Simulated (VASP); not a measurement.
CaHI, 6 atoms in the cell. Symmetry: P4/nmm, No. 129, tetragonal system. The conventional cell has a = 4.037 Å, b = 4.037 Å, c = 8.866 Å, α = 90.00°, β = 90.00°, γ = 90.00°. Ca (site symmetry 4mm) has 4 H at 2.47 Å and 4 I at 3.21 Å within 3.3 Å. H (site symmetry -4m2) has 4 Ca at 2.47 Å and 4 H at 2.85 Å within 3.3 Å. Within 4.3 Å of I (site symmetry 4mm) lie 5 Ca at 3.21 to 4.30 Å and 4 H at 3.52 Å and 8 I at 4.04 to 4.22 Å. 

```yaml
Program: VASP 6.6.1
Task: single point
Functional: PBE
Potentials_or_basis: VASP PAW PBE potentials, release 64 (Ca_sv, H, I)
Cutoff: 520 eV
k_mesh: 6 × 6 × 3
Occupations: fermi-dirac, width 0.1 eV
Spin: no spin polarisation
Dipole_correction: no
k_mesh_for_the_DOS: 9 × 9 × 5
Occupations_for_the_DOS: tetrahedron
Further_INCAR_settings: ALGO = Normal; EDIFF = 1e-06; NBANDS = 27
```

Potentials or basis: VASP PAW PBE potentials, release 64 (Ca_sv, H, I).

Run with:

```sh
$ cat potpaw_PBE.64/Ca_sv/POTCAR potpaw_PBE.64/H/POTCAR potpaw_PBE.64/I/POTCAR > POTCAR
$ cp INCAR.step1 INCAR
$ cp KPOINTS.step1 KPOINTS
$ mpirun -np 1 vasp_std > vasp.out
$ cp INCAR.step2 INCAR
$ cp KPOINTS.step2 KPOINTS
$ mpirun -np 1 vasp_std > vasp.out
```

Hardware: 1 thread of Intel(R) Xeon(R) Platinum 8488C (Sapphire Rapids), on a shared host.

Task: How long does it take, and how much memory?

Result: Run time: 3.2 min on 1 thread of Intel(R) Xeon(R) Platinum 8488C (Sapphire Rapids), on a shared host, peak memory 0.32 GiB. Counts: k points 45.
